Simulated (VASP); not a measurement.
# Ni (Pm-3m) in VASP: single point with PBE

Aim: the single point of Ni with PBE.

Everything below comes from runs of VASP 6.6.1. Logs are shortened: lines on timing, memory, paths and dates and some standing lists are left out, and cuts for length are marked.

**1. The cell of the first run**

The structure is cubic, space group Pm-3m (No. 221). Conventional cell: a = 2.370 Å, b = 2.370 Å, c = 2.370 Å, α = 90.00°, β = 90.00°, γ = 90.00°. Ni (site symmetry m-3m) has 6 Ni at 2.37 Å within 3.1 Å.

**2. Single point, PBE**

Contents of INCAR:

```
PREC = Accurate ; ENCUT = 520
EDIFF = 1E-6 ; ISMEAR = -1
SIGMA = 0.06122561905347299 ; LREAL = False
LASPH = True ; NELM = 100
ALGO = Normal ; ISIF = 2
LWAVE = False ; LCHARG = True
GGA = PE ; LELF = True
LVHAR = True ; NBANDS = 11
```

Contents of KPOINTS:

```
Automatic mesh
0
Gamma
  46 46 46
```

Contents of POSCAR:

```
Ni
1.0
    2.3704219845      0.0000000000      0.0000000000
    0.0000000000      2.3704219845      0.0000000000
    0.0000000000      0.0000000000      2.3704219845
Ni
1
Direct
    0.0000000000      0.0000000000      0.0000000000
```

Potentials or basis: VASP PAW PBE potentials, release 64 (Ni).

Command:

```sh
> cat potpaw_PBE.64/Ni/POTCAR > POTCAR
> mpirun -np 1 vasp_std > vasp.out
```

OUTCAR:

```text
PREC = Accurate
   ENCUT = 520
   EDIFF = 1E-6
   ISMEAR = -1
   LREAL = False
   LASPH = True
   NELM = 100
   ISIF = 2
   GGA = PE

 ion  position               nearest neighbor table
   1  0.000  0.000  0.000-

  LATTYP: Found a simple cubic cell.
 ALAT       =     2.3704219845

  Lattice vectors:

 A1 = (   2.3704219845,   0.0000000000,   0.0000000000)
 A2 = (   0.0000000000,   2.3704219845,   0.0000000000)
 A3 = (   0.0000000000,   0.0000000000,   2.3704219845)

Analysis of symmetry for initial positions (statically):
=====================================================================
 Subroutine PRICEL returns:
 Original cell was already a primitive cell.

 Routine SETGRP: Setting up the symmetry group for a
 simple cubic supercell.

 Subroutine GETGRP returns: Found 48 space group operations
[... 9 lines left out ...]

 Routine SETGRP: Setting up the symmetry group for a
 simple cubic supercell.

 Subroutine GETGRP returns: Found 48 space group operations
[... 11 lines left out ...]
                                     Primitive cell

  volume of cell :      13.3192

  direct lattice vectors                    reciprocal lattice vectors
     2.370421985  0.000000000  0.000000000     0.421865814  0.000000000  0.000000000
     0.000000000  2.370421985  0.000000000     0.000000000  0.421865814  0.000000000
     0.000000000  0.000000000  2.370421985     0.000000000  0.000000000  0.421865814

  length of vectors
     2.370421985  2.370421985  2.370421985     0.421865814  0.421865814  0.421865814

  position of ions in fractional coordinates (direct lattice)
     0.000000000  0.000000000  0.000000000

  ion indices of the primitive-cell ions
   primitive index   ion index
                 1           1

----------------------------------------------------------------------------------------

 KPOINTS: Automatic mesh

Automatic generation of k-mesh.
 Grid dimensions read from file:
 generate k-points for:   46   46   46

 Generating k-lattice:

  Cartesian coordinates                     Fractional coordinates (reciprocal lattice)
     0.009170996  0.000000000  0.000000000     0.021739130  0.000000000  0.000000000
     0.000000000  0.009170996  0.000000000     0.000000000  0.021739130  0.000000000
     0.000000000  0.000000000  0.009170996     0.000000000  0.000000000  0.021739130

  Length of vectors
     0.009170996  0.009170996  0.009170996

  Shift w.r.t. Gamma in fractional coordinates (k-lattice)
     0.000000000  0.000000000  0.000000000

 Subroutine IBZKPT returns following result:
 ===========================================

 Found   2600 irreducible k-points:

 Following reciprocal coordinates:
            Coordinates               Weight
  0.000000  0.000000  0.000000      1.000000
  0.021739  0.000000  0.000000      6.000000
  0.043478  0.000000  0.000000      6.000000
  0.065217  0.000000  0.000000      6.000000
  0.086957  0.000000  0.000000      6.000000
  0.108696  0.000000  0.000000      6.000000
[... 16 lines left out ...]
  0.478261  0.000000  0.000000      6.000000
  0.500000  0.000000  0.000000      3.000000
 [... further k-points ...]
   k-points           NKPTS =   2600   k-points in BZ     NKDIM =   2600   number of bands    NBANDS=     11
   number of dos      NEDOS =    301   number of ions     NIONS =      1
   total plane-waves  NPLWV =   5832
   dimension x,y,z NGX =    18 NGY =   18 NGZ =   18
   dimension x,y,z NGXF=    36 NGYF=   36 NGZF=   36
   ions per type =               1
   NGX,Y,Z   is equivalent  to a cutoff of  12.62, 12.62, 12.62 a.u.
   NGXF,Y,Z  is equivalent  to a cutoff of  25.25, 25.25, 25.25 a.u.
 SYSTEM =  unknown system
   PREC   = accura    normal or accurate (medium, high low for compatibility)
   ISTART =      0    job   : 0-new  1-cont  2-samecut
   ICHARG =      2    charge: 1-file 2-atom 10-const
   ISPIN  =      1    spin polarized calculation?
   LNONCOLLINEAR =      F non collinear calculations
   LSORBIT =      F    spin-orbit coupling
   LASPH  =      T    aspherical Exc in radial PAW
   ENCUT  =  520.0 eV  38.22 Ry    6.18 a.u.   4.41  4.41  4.41*2*pi/ulx,y,z
   NELM   =    100;   NELMIN=  2; NELMDL= -5     # of ELM steps
   EDIFF  = 0.1E-05   stopping-criterion for ELM
   LREAL  =      F    real-space projection
   EDIFFG = 0.1E-04   stopping-criterion for IOM
   NSW    =      0    number of steps for IOM
   IBRION =     -1    ionic relax: 0-MD 1-quasi-New 2-CG
   NFREE  =      0    steps in history (QN), initial steepest desc. (CG)
   ISIF   =      2    stress and relaxation
   ISYM   =      2    0-nonsym 1-usesym 2-fastsym
   POTIM  = 0.5000    time-step for ionic-motion
   TEBEG  =    0.0;   TEEND  =   0.0 temperature during run
   PSTRESS=    0.0 pullay stress
   NELECT =      10.0000    total number of electrons
   NUPDOWN=      -1.0000    fix difference up-down
   EMIN   =  10.00;   EMAX   =-10.00  energy-range for DOS
   EFERMI =   0.00;   METHOD = LEGACY
   ISMEAR =    -1;   SIGMA  =   0.06  broadening in eV -4-tet -1-fermi 0-gaus
   EFERMI_NEDOS =   21; number of points for ismear=-14 and -15
   IALGO  =     38    algorithm
   IMIX   =      4    mixing-type and parameters
     AMIX     =   0.40;   BMIX     =  1.00
     AMIX_MAG =   1.60;   BMIX_MAG =  1.00
  volume/ion in A,a.u.               =      13.32        89.88
  Fermi-wavevector in a.u.,A,eV,Ry     =   1.487930  2.811780 30.122423  2.213936
  Thomas-Fermi vector in A             =   2.601029
   LORBIT       =      0    0 simple, 1 ext, 2 COOP (PROOUT), +10 PAW based schemes
   GGA     = PE    functional components
   LHFCALC =     F    Hartree Fock is set to
   AEXX    =    0.0000 exact exchange contribution
   IVDW    =     0    specifies the selected vdW correction
   LEPSILON=     F    determine dielectric tensor
   LRPA    =     F    only Hartree local field effects (RPA)
 non-spin polarized calculation
  energy-cutoff  :      520.00
  volume of cell :       13.32
 maximum number of plane-waves:       370
 NGX is ok and might be reduce to    18
   NGX =  9   NGY =  9   NGZ =  9

 number of electron      10.0000000 magnetization

 number of electron       9.9999988 magnetization

 Free energy of the ion-electron system (eV)
  ---------------------------------------------------
  ext. energy  EPLUGINS =         0.00000000
  ---------------------------------------------------
  free energy    TOTEN  =        -4.75362592 eV

  energy without entropy =       -4.71986023  energy(sigma->0) =       -4.73674307

 E-fermi :   6.7013     XC(G=0): -12.0026

 val. band max:        6.7008596436   @ k =   0.0870   0.0870   0.0000
 cond. band min:       6.7014270217   @ k =   0.5000   0.4783   0.3478
 fundamental gap:      0.0005673781
 Fermi energy:         6.7013337577

 k-point     1 :       0.0000    0.0000    0.0000
  band No.  band energies     occupation
      1      -0.8340      2.00000
      2       3.6876      2.00000
      3       3.6876      2.00000
      4       6.7575      0.57074
      5       6.7575      0.57074
      6       6.7575      0.57074
      7      25.5879      0.00000
      8      25.5879      0.00000
      9      25.5879      0.00000
     10      29.2737      0.00000
     11      29.2737      0.00000

 k-point     2 :       0.0217    0.0000    0.0000
  band No.  band energies     occupation
      1      -0.8205      2.00000
      2       3.6894      2.00000
      3       3.6933      2.00000
      4       6.7527      0.60385
      5       6.7527      0.60385
      6       6.7579      0.56816
      7      25.3446      0.00000
      8      25.6061      0.00000
      9      25.6061      0.00000
     10      29.2775      0.00000
     11      29.4723      0.00000

 k-point     3 :       0.0435    0.0000    0.0000
  band No.  band energies     occupation
      1      -0.7802      2.00000
      2       3.6948      2.00000
      3       3.7105      2.00000
      4       6.7381      0.70851
      5       6.7381      0.70851
      6       6.7591      0.56046
      7      24.7406      0.00000
      8      25.6603      0.00000
      9      25.6603      0.00000
     10      29.2889      0.00000
     11      29.9281      0.00000

 k-point     4 :       0.0652    0.0000    0.0000
  band No.  band energies     occupation
      1      -0.7132      2.00000
      2       3.7036      2.00000
      3       3.7389      2.00000
      4       6.7142      0.89527
      5       6.7142      0.89527
      6       6.7610      0.54792
      7      23.9588      0.00000
      8      25.7505      0.00000
      9      25.7505      0.00000
     10      29.3080      0.00000
     11      30.4245      0.00000

 k-point     5 :       0.0870    0.0000    0.0000
  band No.  band energies     occupation
      1      -0.6198      2.00000
      2       3.7158      2.00000
      3       3.7783      2.00000
      4       6.6816      1.16008
      5       6.6816      1.16008
      6       6.7636      0.53097
      7      23.0997      0.00000
      8      25.8758      0.00000
      9      25.8758      0.00000
     10      29.3348      0.00000
     11      30.8390      0.00000

 k-point     6 :       0.1087    0.0000    0.0000
  band No.  band energies     occupation
      1      -0.5007      2.00000
      2       3.7311      2.00000
      3       3.8283      2.00000
      4       6.6409      1.45676
      5       6.6409      1.45676
      6       6.7669      0.51019
      7      22.2091      0.00000
      8      26.0357      0.00000
      9      26.0357      0.00000
     10      29.3692      0.00000
     11      31.1435      0.00000

 k-point     7 :       0.1304    0.0000    0.0000
  band No.  band energies     occupation
      1      -0.3566      2.00000
      2       3.7493      2.00000
      3       3.8885      2.00000
      4       6.5933      1.70775
      5       6.5933      1.70775
      6       6.7709      0.48630
      7      21.3095      0.00000
      8      26.2292      0.00000
      9      26.2292      0.00000
     10      29.4115      0.00000
     11      31.3613      0.00000

 k-point     8 :       0.1522    0.0000    0.0000
  band No.  band energies     occupation
      1      -0.1882      2.00000
      2       3.7700      2.00000
      3       3.9584      2.00000
      4       6.5396      1.86708
      5       6.5396      1.86707
      6       6.7753      0.46006
      7      20.4127      0.00000
      8      26.4551      0.00000
      9      26.4551      0.00000
     10      29.4614      0.00000
     11      31.5236      0.00000
[... 141 lines left out ...]
 k-point    19 :       0.3913    0.0000    0.0000
  band No.  band energies     occupation
      1       2.6025      2.00000
      2       4.0414      2.00000
      3       5.2788      2.00000
      4       5.8959      2.00000
      5       5.8959      2.00000
      6       6.8323      0.21061
      7      11.9650      0.00000
      8      30.4295      0.00000
      9      30.6798      0.00000
     10      30.6798      0.00000
     11      32.4844      0.00000

 k-point    20 :       0.4130    0.0000    0.0000
  band No.  band energies     occupation
      1       2.8147      2.00000
      2       4.0576      2.00000
      3       5.4511      2.00000
      4       5.8606      2.00000
      5       5.8606      2.00000
      6       6.8357      0.20059
      7      11.4298      0.00000
      8      30.5219      0.00000
      9      31.1640      0.00000
     10      31.1640      0.00000
     11      32.5368      0.00000

 k-point    21 :       0.4348    0.0000    0.0000
  band No.  band energies     occupation
      1       2.9869      2.00000
      2       4.0706      2.00000
      3       5.6208      2.00000
      4       5.8326      2.00000
      5       5.8326      2.00000
      6       6.8383      0.19286
      7      10.9722      0.00000
      8      30.6016      0.00000
      9      31.6378      0.00000
     10      31.6378      0.00000
     11      32.5795      0.00000

 k-point    22 :       0.4565    0.0000    0.0000
  band No.  band energies     occupation
      1       3.1132      2.00000
      2       4.0800      2.00000
      3       5.7705      2.00000
      4       5.8123      2.00000
      5       5.8123      2.00000
      6       6.8403      0.18739
      7      10.6142      0.00000
      8      30.6635      0.00000
      9      32.0733      0.00000
     10      32.0733      0.00000
     11      32.6112      0.00000

 k-point    23 :       0.4783    0.0000    0.0000
  band No.  band energies     occupation
      1       3.1901      2.00000
      2       4.0857      2.00000
      3       5.8000      2.00000
      4       5.8000      2.00000
      5       5.8763      2.00000
      6       6.8415      0.18414
      7      10.3827      0.00000
      8      30.7028      0.00000
      9      32.4106      0.00000
     10      32.4106      0.00000
     11      32.6306      0.00000

 k-point    24 :       0.5000    0.0000    0.0000
  band No.  band energies     occupation
      1       3.2159      2.00000
      2       4.0877      2.00000
      3       5.7959      2.00000
      4       5.7959      2.00000
      5       5.9149      1.99999
      6       6.8419      0.18306
      7      10.3021      0.00000
      8      30.7164      0.00000
      9      32.5459      0.00000
     10      32.5459      0.00000
     11      32.6372      0.00000

 [... further k-points ...]
[... 5 lines left out ...]
  --------------------------------------------------------------------------------------
  -------------------------------------------------------------------------------------
  Total       -0.6142466     -0.6142466     -0.6142466     -0.0000000      0.0000000      0.0000000
  in kB      -73.8884097    -73.8884097    -73.8884097     -0.0000000      0.0000000      0.0000000
  external PRESSURE =     -73.8884097 kB  Pullay stress =       0.0000000 kB

 VOLUME and BASIS-vectors are now :
 -----------------------------------------------------------------------------
  energy-cutoff  :      520.00
  volume of cell :       13.32
      direct lattice vectors                 reciprocal lattice vectors
     2.370421985  0.000000000  0.000000000     0.421865814  0.000000000  0.000000000
     0.000000000  2.370421985  0.000000000     0.000000000  0.421865814  0.000000000
     0.000000000  0.000000000  2.370421985     0.000000000  0.000000000  0.421865814

 POSITION                                       TOTAL-FORCE (eV/Angst)
 -----------------------------------------------------------------------------------
      0.00000      0.00000      0.00000         0.000000      0.000000      0.000000
 -----------------------------------------------------------------------------------
    total drift:                                0.000000      0.000000     -0.000000

  FREE ENERGIE OF THE ION-ELECTRON SYSTEM (eV)
  ---------------------------------------------------
  free  energy   TOTEN  =        -4.7536259165 eV

  energy  without entropy=       -4.7198602318  energy(sigma->0) =       -4.73674307
```

Wall time 4.7 min (1 thread of AMD EPYC 7R43 (Zen 3), shared host); peak memory 0.41 GiB.

What came out:

- Free energy: -4.7536 eV
- Pressure: -7.4 GPa
- Band gap on the k mesh: zero (band 5 reaches 7.46 eV, above the bottom of band 6 at 6.29 eV)

Caveat: the run has no spin polarisation.
